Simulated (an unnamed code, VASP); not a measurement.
**Two plane-wave programs on MgTl2GaC6N6**

```
CELL_PARAMETERS angstrom
0.00000 5.13500 5.13500
5.13500 0.00000 5.13500
5.13500 5.13500 0.00000
ATOMIC_POSITIONS crystal
Mg 0.00000 0.00000 0.00000
Tl 0.25000 0.25000 0.25000
Tl 0.75000 0.75000 0.75000
Ga 0.50000 0.50000 0.50000
C 0.80721 0.19279 0.19279
C 0.19279 0.80721 0.19279
C 0.19279 0.19279 0.80721
C 0.19279 0.80721 0.80721
C 0.80721 0.19279 0.80721
C 0.80721 0.80721 0.19279
N 0.69328 0.30672 0.30672
N 0.30672 0.69328 0.30672
N 0.30672 0.30672 0.69328
N 0.30672 0.69328 0.69328
N 0.69328 0.30672 0.69328
N 0.69328 0.69328 0.30672
```

Alike in both runs: task relaxation of cell and atoms; functional PBE; k mesh 4 × 4 × 4; occupations gaussian, width 0.1 eV; no spin polarisation.

```csv
,VASP,unnamed code
version,VASP 6.6.1,unnamed code
potentials or method,"VASP PAW PBE potentials, release 64 (Mg, Tl_d, Ga_d, C, N), cutoff 600 eV","scalar-relativistic, plane waves, PAW"
valence electrons in the cell,95,103
```

```tsv
	VASP	unnamed code	unnamed code less VASP
gap on the k mesh at the Fermi level, each at its own relaxed structure (eV)	none	none	-
relaxed volume (Å³/atom)	20.80	20.74	-0.064
relaxed cell length with the largest relative difference (Å)	7.779	7.771	-0.0080
```

A gap of «none» marks a metal or a gap that the smearing closes. VASP's potentials hold 95 valence electrons a cell and the unnamed code's 103, so a difference there can come from the potentials and not from the codes.

Spin-orbit coupling is off throughout. Noted on VASP's run: the standard files for N, O and F lose accuracy on very short bonds; the volume moved by over 15 %.

Cost of the runs:

|  | VASP | unnamed code |
| --- | --- | --- |
| wall time | not given | 206 s |
| run on | 1 core | 1 thread |
| processor | Intel Xeon Platinum 8488C (Sapphire Rapids) | Intel Xeon at 2.5 GHz (Skylake/Cascade Lake) |
| launch command | `mpirun -np 1 vasp_std > vasp.out` | `dft run input.yaml --threads 1 --pin off --max-ram 2560MiB --backend cpu --events-out ev --progress --plain --runs-dir out` |

Each time is that of a single run on a shared host, so it is rough. The unnamed code's time covers its whole relaxation, of 8 steps. The unnamed code was a development build. These times show the scale of the cost.
